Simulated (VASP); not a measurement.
# RaTe (Fm-3m) in VASP: further runs

RaTe is run at these levels: PBE, PBEsol; tasks: single point.

Everything below comes from runs of VASP 6.6.1. Logs are shortened: lines on timing, memory, paths and dates and some standing lists are left out, and cuts for length are marked.

**1. The cell of the first run**

The structure is cubic, space group Fm-3m (No. 225). Conventional cell: a = 7.269 Å, b = 7.269 Å, c = 7.269 Å, α = 90.00°, β = 90.00°, γ = 90.00°. Ra (site symmetry m-3m) has 6 Te at 3.63 Å within 4.8 Å. Within 4.8 Å of Te (site symmetry m-3m) lie 6 Ra at 3.63 Å.

**2. Single point, PBE**

Contents of INCAR:

```
SYSTEM = RaTe
ALGO = Normal ; EDIFF = 1E-6
ENCUT = 500 ; GGA = PE
GGA_COMPAT = .False. ; ISIF = 2
ISMEAR = 1 ; LASPH = .True.
LCHARG = .False. ; LREAL = .False.
LWAVE = .False. ; NBANDS = 15
NELM = 120 ; PREC = Accurate
SIGMA = 0.025
```

Contents of KPOINTS:

```
k-points
0
Gamma
  6 6 6
  0 0 0
```

Contents of POSCAR:

```
RaTe
1.0
    0.0000000000      3.6343007912      3.6343007912
    3.6343007912      0.0000000000      3.6343007912
    3.6343007912      3.6343007912      0.0000000000
Ra Te
1 1
Direct
    0.5000000000      0.5000000000      0.5000000000
    0.0000000000      0.0000000000      0.0000000000
```

Potentials or basis: VASP PAW PBE potentials, release 64 (Ra_sv, Te).

The run is started by

```
$ cat potpaw_PBE.64/Ra_sv/POTCAR potpaw_PBE.64/Te/POTCAR > POTCAR
$ mpirun -np 1 vasp_std > vasp.out
```

OUTCAR:

```text
SYSTEM = RaTe
   EDIFF = 1E-6
   ENCUT = 500
   GGA = PE
   ISIF = 2
   ISMEAR = 1
   LASPH = .True.
   LREAL = .False.
   NELM = 120
   PREC = Accurate

 ion  position               nearest neighbor table
   1  0.500  0.500  0.500-   2 3.63   2 3.63   2 3.63   2 3.63   2 3.63   2 3.63
   2  0.000  0.000  0.000-   1 3.63   1 3.63   1 3.63   1 3.63   1 3.63   1 3.63

  LATTYP: Found a face centered cubic cell.
 ALAT       =     7.2686015824

  Lattice vectors:

 A1 = (   0.0000000000,   3.6343007912,   3.6343007912)
 A2 = (   3.6343007912,   0.0000000000,   3.6343007912)
 A3 = (   3.6343007912,   3.6343007912,   0.0000000000)

Analysis of symmetry for initial positions (statically):
=====================================================================
 Subroutine PRICEL returns:
 Original cell was already a primitive cell.

 Routine SETGRP: Setting up the symmetry group for a
 face centered cubic supercell.

 Subroutine GETGRP returns: Found 48 space group operations
 (whereof 48 operations were pure point group operations)
 out of a pool of 48 trial point group operations.

The static configuration has the point symmetry O_h .

Analysis of symmetry for dynamics (positions and initial velocities):
=====================================================================
 Subroutine PRICEL returns:
 Original cell was already a primitive cell.

 Routine SETGRP: Setting up the symmetry group for a
 face centered cubic supercell.

 Subroutine GETGRP returns: Found 48 space group operations
 (whereof 48 operations were pure point group operations)
 out of a pool of 48 trial point group operations.

The dynamic configuration has the point symmetry O_h .

 Subroutine INISYM returns: Found 48 space group operations
 (whereof 48 operations are pure point group operations),
 and found     1 'primitive' translations

----------------------------------------------------------------------------------------

                                     Primitive cell

  volume of cell :      96.0047

  direct lattice vectors                    reciprocal lattice vectors
     0.000000000  3.634300791  3.634300791    -0.137578046  0.137578046  0.137578046
     3.634300791  0.000000000  3.634300791     0.137578046 -0.137578046  0.137578046
     3.634300791  3.634300791  0.000000000     0.137578046  0.137578046 -0.137578046

  length of vectors
     5.139677469  5.139677469  5.139677469     0.238292165  0.238292165  0.238292165

  position of ions in fractional coordinates (direct lattice)
     0.500000000  0.500000000  0.500000000
     0.000000000  0.000000000  0.000000000

  ion indices of the primitive-cell ions
   primitive index   ion index
                 1           1
                 2           2

----------------------------------------------------------------------------------------

 KPOINTS: k-points

Automatic generation of k-mesh.
 Grid dimensions read from file:
 generate k-points for:    6    6    6

 Generating k-lattice:

  Cartesian coordinates                     Fractional coordinates (reciprocal lattice)
    -0.022929674  0.022929674  0.022929674     0.166666667  0.000000000  0.000000000
     0.022929674 -0.022929674  0.022929674     0.000000000  0.166666667  0.000000000
     0.022929674  0.022929674 -0.022929674     0.000000000  0.000000000  0.166666667

  Length of vectors
     0.039715361  0.039715361  0.039715361

  Shift w.r.t. Gamma in fractional coordinates (k-lattice)
     0.000000000  0.000000000  0.000000000

 Subroutine IBZKPT returns following result:
 ===========================================

 Found     16 irreducible k-points:

 Following reciprocal coordinates:
            Coordinates               Weight
  0.000000  0.000000  0.000000      1.000000
  0.166667  0.000000  0.000000      8.000000
  0.333333  0.000000  0.000000      8.000000
  0.500000  0.000000  0.000000      4.000000
  0.166667  0.166667  0.000000      6.000000
  0.333333  0.166667  0.000000     24.000000
[... 8 lines left out ...]
 -0.333333  0.333333  0.166667     24.000000
 -0.333333  0.500000  0.166667     12.000000
   k-points           NKPTS =     16   k-points in BZ     NKDIM =     16   number of bands    NBANDS=     15
   number of dos      NEDOS =    301   number of ions     NIONS =      2
   total plane-waves  NPLWV =  64000
   dimension x,y,z NGX =    40 NGY =   40 NGZ =   40
   dimension x,y,z NGXF=    80 NGYF=   80 NGZF=   80
   ions per type =               1   1
   NGX,Y,Z   is equivalent  to a cutoff of  12.94, 12.94, 12.94 a.u.
   NGXF,Y,Z  is equivalent  to a cutoff of  25.88, 25.88, 25.88 a.u.
 SYSTEM =  RaTe
   PREC   = accura    normal or accurate (medium, high low for compatibility)
   ISTART =      0    job   : 0-new  1-cont  2-samecut
   ICHARG =      2    charge: 1-file 2-atom 10-const
   ISPIN  =      1    spin polarized calculation?
   LNONCOLLINEAR =      F non collinear calculations
   LSORBIT =      F    spin-orbit coupling
   LASPH  =      T    aspherical Exc in radial PAW
   ENCUT  =  500.0 eV  36.75 Ry    6.06 a.u.   9.37  9.37  9.37*2*pi/ulx,y,z
   NELM   =    120;   NELMIN=  2; NELMDL= -5     # of ELM steps
   EDIFF  = 0.1E-05   stopping-criterion for ELM
   LREAL  =      F    real-space projection
   EDIFFG = 0.1E-04   stopping-criterion for IOM
   NSW    =      0    number of steps for IOM
   IBRION =     -1    ionic relax: 0-MD 1-quasi-New 2-CG
   NFREE  =      0    steps in history (QN), initial steepest desc. (CG)
   ISIF   =      2    stress and relaxation
   ISYM   =      2    0-nonsym 1-usesym 2-fastsym
   POTIM  = 0.5000    time-step for ionic-motion
   TEBEG  =    0.0;   TEEND  =   0.0 temperature during run
   PSTRESS=    0.0 pullay stress
   NELECT =      16.0000    total number of electrons
   NUPDOWN=      -1.0000    fix difference up-down
   EMIN   =  10.00;   EMAX   =-10.00  energy-range for DOS
   EFERMI =   0.00;   METHOD = LEGACY
   ISMEAR =     1;   SIGMA  =   0.03  broadening in eV -4-tet -1-fermi 0-gaus
   EFERMI_NEDOS =   21; number of points for ismear=-14 and -15
   IALGO  =     38    algorithm
   IMIX   =      4    mixing-type and parameters
     AMIX     =   0.40;   BMIX     =  1.00
     AMIX_MAG =   1.60;   BMIX_MAG =  1.00
  volume/ion in A,a.u.               =      48.00       323.94
  Fermi-wavevector in a.u.,A,eV,Ry     =   0.900915  1.702483 11.043146  0.811648
  Thomas-Fermi vector in A             =   2.023932
   LORBIT       =      0    0 simple, 1 ext, 2 COOP (PROOUT), +10 PAW based schemes
   GGA     = PE    functional components
   LHFCALC =     F    Hartree Fock is set to
   AEXX    =    0.0000 exact exchange contribution
   IVDW    =     0    specifies the selected vdW correction
   LEPSILON=     F    determine dielectric tensor
   LRPA    =     F    only Hartree local field effects (RPA)
 non-spin polarized calculation
 Methfessel and Paxton  Order N= 1 SIGMA  =   0.03
  energy-cutoff  :      500.00
  volume of cell :       96.00
 maximum number of plane-waves:      2457
 NGX is ok and might be reduce to    40
   NGX = 19   NGY = 19   NGZ = 19

 number of electron      16.0000000 magnetization

 Free energy of the ion-electron system (eV)
  ---------------------------------------------------
  ext. energy  EPLUGINS =         0.00000000
  ---------------------------------------------------
  free energy    TOTEN  =        -7.85687098 eV

  energy without entropy =       -7.85689111  energy(sigma->0) =       -7.85687769

 E-fermi :   2.5174     XC(G=0):  -8.0906

 val. band max:        2.4963156108   @ k =   0.0000   0.0000   0.0000
 cond. band min:       4.3923161751   @ k =   0.5000   0.5000   0.0000
 fundamental gap:      1.8960005643
 Fermi energy:         2.5173626389

 k-point     1 :       0.0000    0.0000    0.0000
  band No.  band energies     occupation
      1     -26.3940      2.00000
      2      -8.0835      2.00000
      3      -8.0835      2.00000
      4      -8.0835      2.00000
      5      -6.7886      2.00000
      6       2.4963      2.00000
      7       2.4963      2.00000
      8       2.4963      2.00000
      9       4.8137      0.00000
     10       5.8257      0.00000
     11       5.8257      0.00000
     12       5.8257      0.00000
     13       6.5585      0.00000
     14       6.5585      0.00000
     15       8.6153      0.00000

 k-point     2 :       0.1667    0.0000    0.0000
  band No.  band energies     occupation
      1     -26.3924      2.00000
      2      -8.2827      2.00000
      3      -8.0869      2.00000
      4      -8.0869      2.00000
      5      -6.5283      2.00000
      6       1.7535      2.00000
      7       2.2185      2.00000
      8       2.2185      2.00000
      9       5.5552      0.00000
     10       6.1248      0.00000
     11       6.1423      0.00000
     12       6.1423      0.00000
     13       7.2016      0.00000
     14       7.2016      0.00000
     15       9.4108      0.00000

 k-point     3 :       0.3333    0.0000    0.0000
  band No.  band energies     occupation
      1     -26.3893      2.00000
      2      -8.5653      2.00000
      3      -8.0937      2.00000
      4      -8.0937      2.00000
      5      -6.1148      2.00000
      6       0.8393      2.00000
      7       1.7899      2.00000
      8       1.7899      2.00000
      9       6.0255      0.00000
     10       7.0035      0.00000
     11       7.0035      0.00000
     12       7.6513      0.00000
     13       8.6819      0.00000
     14       8.6819      0.00000
     15       9.9278      0.00000
[... 199 lines left out ...]
 k-point    15 :      -0.3333    0.3333    0.1667
  band No.  band energies     occupation
      1     -26.3861      2.00000
      2      -8.4660      2.00000
      3      -8.2165      2.00000
      4      -8.1637      2.00000
      5      -6.2251      2.00000
      6       1.1365      2.00000
      7       1.8121      2.00000
      8       1.8248      2.00000
      9       6.2622      0.00000
     10       6.3744      0.00000
     11       7.7277      0.00000
     12       8.1690      0.00000
     13       8.5485      0.00000
     14       9.7709      0.00000
     15      10.2221      0.00000

 k-point    16 :      -0.3333    0.5000    0.1667
  band No.  band energies     occupation
      1     -26.3856      2.00000
      2      -8.2911      2.00000
      3      -8.2893      2.00000
      4      -8.2182      2.00000
      5      -6.3938      2.00000
      6       1.5747      2.00000
      7       1.8131      2.00000
      8       2.0252      2.00000
      9       5.2889      0.00000
     10       7.0587      0.00000
     11       7.2206      0.00000
     12       8.1132      0.00000
     13       9.0331      0.00000
     14       9.0547      0.00000
     15      10.0900      0.00000

------------------------ aborting loop because EDIFF is reached ----------------------------------------

  FORCE on cell =-STRESS in cart. coord.  units (eV):
  Direction    XX          YY          ZZ          XY          YZ          ZX
  --------------------------------------------------------------------------------------
  -------------------------------------------------------------------------------------
  Total       -0.0164373     -0.0164373     -0.0164373     -0.0000000      0.0000000     -0.0000000
  in kB       -0.2743143     -0.2743143     -0.2743143     -0.0000000      0.0000000     -0.0000000
  external PRESSURE =      -0.2743143 kB  Pullay stress =       0.0000000 kB

 VOLUME and BASIS-vectors are now :
 -----------------------------------------------------------------------------
  energy-cutoff  :      500.00
  volume of cell :       96.00
      direct lattice vectors                 reciprocal lattice vectors
     0.000000000  3.634300791  3.634300791    -0.137578046  0.137578046  0.137578046
     3.634300791  0.000000000  3.634300791     0.137578046 -0.137578046  0.137578046
     3.634300791  3.634300791  0.000000000     0.137578046  0.137578046 -0.137578046

 POSITION                                       TOTAL-FORCE (eV/Angst)
 -----------------------------------------------------------------------------------
      3.63430      3.63430      3.63430         0.000000      0.000000      0.000000
      0.00000      0.00000      0.00000        -0.000000      0.000000     -0.000000
 -----------------------------------------------------------------------------------
    total drift:                                0.000000     -0.000000      0.000000

  FREE ENERGIE OF THE ION-ELECTRON SYSTEM (eV)
  ---------------------------------------------------
  free  energy   TOTEN  =        -7.8568709789 eV

  energy  without entropy=       -7.8568911105  energy(sigma->0) =       -7.85687769
```

Run time: 32 s. Hardware: 1 thread of Intel Xeon Platinum 8259CL at 2.50GHz (Skylake/Cascade Lake), shared host; peak memory 0.25 GiB.

What came out:

```
Free energy            : -7.8569 eV
Pressure               : 0.0 GPa
Band gap on the k mesh : 1.90 eV (least direct gap 2.12 eV)
```

Caveat: spin-orbit coupling is left out, which moves the levels of the heavy elements. A k mesh can miss the band edges.

**3. Single point, PBE**

Contents of INCAR:

```
PREC = Accurate
ENCUT = 500
EDIFF = 1E-6
ISMEAR = 0
SIGMA = 0.05
LREAL = False
LASPH = True
NELM = 120
ALGO = Normal
ISIF = 2
LWAVE = False
LCHARG = False
GGA = PE
NBANDS = 15
GGA_COMPAT = False
```

Contents of KPOINTS:

```
Automatic mesh
0
Gamma
  6 6 6
```

POSCAR is that of step 2.

Potentials or basis: VASP PAW PBE potentials, release 64 (Ra_sv, Te).

The run is started by

```
$ cat potpaw_PBE.64/Ra_sv/POTCAR potpaw_PBE.64/Te/POTCAR > POTCAR
$ mpirun -np 1 vasp_std > vasp.out
```

Run time: 39 s. Hardware: 1 thread of Intel Xeon Platinum 8259CL at 2.50GHz (Skylake/Cascade Lake), shared host; peak memory 0.25 GiB.

Results (log left out):

* Free energy: -7.8569 eV
* Pressure: 0.0 GPa
* Band gap on the k mesh: 1.90 eV (least direct gap 2.12 eV)

Levels at points of the mesh, in eV from the valence-band top:
| k point | band 4 | band 5 | band 6 | band 7 | band 8 | band 9 | band 10 | band 11 | band 12 | band 13 |
| --- | --- | --- | --- | --- | --- | --- | --- | --- | --- | --- |
| (0.00, 0.00, 0.00) | -10.58 | -9.28 | 0.00 | 0.00 | 0.00 | 2.32 | 3.33 | 3.33 | 3.33 | 4.06 |
| (0.50, 0.00, 0.00) | -10.59 | -8.43 | -2.01 | -0.88 | -0.88 | 4.18 | 5.04 | 5.46 | 5.46 | 6.40 |
| (0.50, 0.50, 0.00) | -10.68 | -9.10 | -0.72 | -0.22 | -0.22 | 1.90 | 4.01 | 5.04 | 5.97 | 6.52 |

Caveat: spin-orbit coupling is left out, which moves the levels of the heavy elements. A k mesh can miss the band edges.

**4. Single point, PBEsol**

Contents of INCAR:

```
SYSTEM = RaTe
PREC = Accurate
ENCUT = 500
EDIFF = 1E-6
ISMEAR = 0
SIGMA = 0.05
LREAL = .FALSE.
LASPH = .TRUE.
NELM = 120
ALGO = Normal
ISIF = 2
LWAVE = .FALSE.
LCHARG = .TRUE.
GGA = PS
LELF = .TRUE.
LVHAR = .TRUE.
NBANDS = 15
GGA_COMPAT = .FALSE.
```

Contents of KPOINTS:

```
Automatic mesh
0
G
  6 6 6
  0 0 0
```

POSCAR is that of step 3.

The run is started by

```
$ cat potpaw_PBE.64/Ra_sv/POTCAR potpaw_PBE.64/Te/POTCAR > POTCAR
$ mpirun -np 1 vasp_std > vasp.out
```

It took 38 s on 1 thread of Intel Xeon Platinum 8259CL at 2.50GHz (Skylake/Cascade Lake), shared host; peak memory 0.25 GiB.

The run converged. Its results:

| Quantity | Value |
| --- | --- |
| Free energy | -8.3896 eV |
| Pressure | -1.4 GPa |
| Band gap on the k mesh | 1.80 eV (least direct gap 2.03 eV) |

Levels at points of the mesh, in eV from the valence-band top:
```csv
k point,band 4,band 5,band 6,band 7,band 8,band 9,band 10,band 11,band 12,band 13
"(0.00, 0.00, 0.00)",-10.55,-9.32,0.00,0.00,0.00,2.17,3.26,3.26,3.26,4.02
"(0.50, 0.00, 0.00)",-10.56,-8.45,-2.06,-0.90,-0.90,4.06,4.97,5.41,5.41,6.33
"(0.50, 0.50, 0.00)",-10.65,-9.14,-0.74,-0.23,-0.23,1.80,3.91,5.02,5.93,6.49
```

Caveat: the PAW data sets were made with another functional, which shifts forces and pressure a little; spin-orbit coupling is left out, which moves the levels of the heavy elements.

**5. Summary**

```csv
level,smearing,gap on the mesh (eV),pressure (GPa)
PBE,methfessel-paxton 0.025 eV,1.90,0.0
PBE,gaussian 0.05 eV,1.90,0.0
PBEsol,gaussian 0.05 eV,1.80,-1.4
```

Alike in all rows: task single point; potentials or basis VASP PAW PBE potentials, release 64 (Ra_sv, Te); no spin polarisation; cell as given; k mesh 6 × 6 × 6; cutoff (eV) 500.

On the cell as given the gap runs from 1.80 eV (PBEsol) to 1.90 eV (PBE). The pressure there spans -1.4 GPa (PBEsol) to 0.0 GPa (PBE); a positive pressure means that this level wants a larger cell, a negative one a smaller.

Caveats: spin-orbit coupling is left out, which moves the levels of the heavy elements; the PAW data sets were made with another functional, which shifts forces and pressure a little (at least some runs).

Total energies depend on the potentials used, so only differences within one code and one set of settings carry meaning.
